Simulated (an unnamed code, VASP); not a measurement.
## Two plane-wave programs on Sb

```
Sb
1.0
     2.11834    1.22302    3.68784
    -2.11834    1.22302    3.68784
     0.00000   -2.44605    3.68784
Sb
2
Direct
  0.23364 0.23364 0.23364
  0.76636 0.76636 0.76636
```

Change from the starting cell: strain -0.015 along x and y, -0.015 along z, atoms carried along.

Alike in both runs: task single point; functional PBE; k mesh 12 × 12 × 12; occupations gaussian, width 0.15 eV; no spin polarisation.

|  | VASP | unnamed code |
| --- | --- | --- |
| version | VASP 6.6.1 | unnamed code |
| potentials or method | VASP PAW PBE potentials, release 64 (Sb) | scalar-relativistic, plane waves, PAW |
| plane-wave cutoff (eV) | 520 | 420 |
| valence electrons in the cell | 10 | 30 |

|  | VASP | unnamed code | unnamed code less VASP |
| --- | --- | --- | --- |
| gap on the k mesh at the Fermi level (eV) | none | none | - |
| pressure (GPa) | 6.4 | 6.3 | -0.13 |
| traceless stress, the component that is largest in VASP (GPa) | -0.78 | -0.72 | +0.054 |
| rms of the force components (eV/Å) | 0.307 | 0.274 | -0.0325 |

Atom by atom the forces differ by 0.032 eV/Å (rms over components). A gap of «none» marks a metal or a gap that the smearing closes. With one functional, cell and mesh, what is left measures potentials, basis and numerics. VASP's potentials hold 10 valence electrons a cell and the unnamed code's 30, so a difference there can come from the potentials and not from the codes.

Neither program's run includes spin-orbit coupling.

Run times:

|  | VASP | unnamed code |
| --- | --- | --- |
| wall time | not given | 14 s |
| run on | 1 core | 1 thread |
| processor | AMD EPYC 9R45 (Zen 5) | Arm Neoverse V2 |
| launch command | `mpirun -np 1 vasp_std > vasp.out` | `dft run input.yaml --threads 1 --pin off --max-ram 2560MiB --backend cpu --events-out ev --progress --plain --runs-dir out` |

Each time is that of a single run on a host shared with other jobs, which can slow it. A time includes anything else that the run computed. The unnamed code was a development build.
